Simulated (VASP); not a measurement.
Wanted: the native input for a VASP 6.6.1 run.

```
Task                   : single point
Functional             : LDA
Potentials or basis    : VASP PAW LDA potentials, release 64 (Cs_sv, H)
Cutoff                 : 500 eV
k mesh                 : 6 × 6 × 6
Occupations            : fermi-dirac, width 0.02 eV
Spin                   : no spin polarisation
Dipole correction      : no
Further INCAR settings : ALGO = Normal; EDIFF = 1e-06; NBANDS = 12
```

The structure of CsH lies in POSCAR:

```
CsH
1.0
    3.3213365133      0.0000000000      0.0000000000
    0.0000000000      3.3213365133      0.0000000000
    0.0000000000      0.0000000000      3.3213365133
Cs H
1 1
Direct
    0.0000000000      0.0000000000      0.0000000000
    0.5000000000      0.5000000000      0.5000000000
```

One way to write it, as run:

INCAR

```
SYSTEM = CsH
ALGO = Normal ; EDIFF = 1E-6
ENCUT = 500 ; GGA = CA
GGA_COMPAT = .FALSE. ; ISIF = 2
ISMEAR = -1 ; LASPH = .TRUE.
LCHARG = .FALSE. ; LREAL = .FALSE.
LWAVE = .FALSE. ; NBANDS = 12
NELM = 120 ; PREC = Accurate
SIGMA = 0.02
```

KPOINTS

```
k-points
0
G
  6 6 6
  0 0 0
```

Potentials or basis: VASP PAW LDA potentials, release 64 (Cs_sv, H).

The run is started by

```console
$ cat potpaw_LDA.64/Cs_sv/POTCAR potpaw_LDA.64/H/POTCAR > POTCAR
$ mpirun -np 1 vasp_std > vasp.out
```

It gave:

```json
{"Pressure": "10.6 GPa", "Band gap on the k mesh": "1.50 eV (least direct gap 2.17 eV)"}
```

Caveat: the cell stands under pressure; spin-orbit coupling is left out, which moves the levels of the heavy elements.

It took 4.8 s on 1 thread of Intel(R) Xeon(R) Processor (Emerald Rapids), on a shared host, peak memory 0.13 GiB.
